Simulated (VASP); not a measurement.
Wanted: the native input for a VASP 6.6.1 run.

| Property | Result |
| --- | --- |
| Task | single point |
| Functional | PBE |
| Dispersion | D3(BJ) |
| Potentials or basis | VASP PAW PBE potentials, release 64 (Zr_sv, O) |
| Cutoff | 520 eV |
| k mesh | 9 × 9 × 1 |
| Occupations | gaussian, width 0.1 eV |
| Spin | no spin polarisation |
| Dipole correction | yes |
| Further INCAR settings | ALGO = Normal; EDIFF = 1e-06; NBANDS = 19; NELMDL = -8 |

The structure of ZrO2 lies in POSCAR:

```
ZrO2
1.0
    3.1337795818      0.0000000000      0.0000000000
   -1.5668897909      2.7139327277      0.0000000000
    0.0000000000      0.0000000000     32.0000000000
Zr O
1 2
Direct
    0.0000000000      0.0000000000      0.5000000000
    0.3333333333      0.6666666667      0.5364368440
    0.3333333333      0.6666666667      0.4635631560
```

These files were run (other wordings do the same):

INCAR

```
SYSTEM = ZrO2
  PREC = Accurate
  ENCUT = 520
  EDIFF = 1E-6
  ISMEAR = 0
  SIGMA = 0.1
  LREAL = .FALSE.
  LASPH = .TRUE.
  NELM = 120
  ALGO = Normal
  ISIF = 2
  LWAVE = .FALSE.
  LCHARG = .FALSE.
  LDIPOL = .TRUE.
  IDIPOL = 3
  DIPOL = 0.5 0.5 0.500
  GGA = PE
  IVDW = 12
  NBANDS = 19
  GGA_COMPAT = .FALSE.
  NELMDL = -8
```

KPOINTS

```
regular mesh
0
G
  9 9 1
  0 0 0
```

Potentials or basis: VASP PAW PBE potentials, release 64 (Zr_sv, O).

Launch:

```sh
$ cat potpaw_PBE.64/Zr_sv/POTCAR potpaw_PBE.64/O/POTCAR > POTCAR
$ mpirun -np 1 vasp_std > vasp.out
```

It gave:

```
Largest force              : 0.032 eV/Å
Band gap on the k mesh     : 1.78 eV (least direct gap 1.85 eV)
Dispersion energy per atom : -0.129 eV
```

It took 87 s on 1 thread of Intel(R) Xeon(R) Processor (Emerald Rapids) (shared host), peak memory 0.4 GiB.
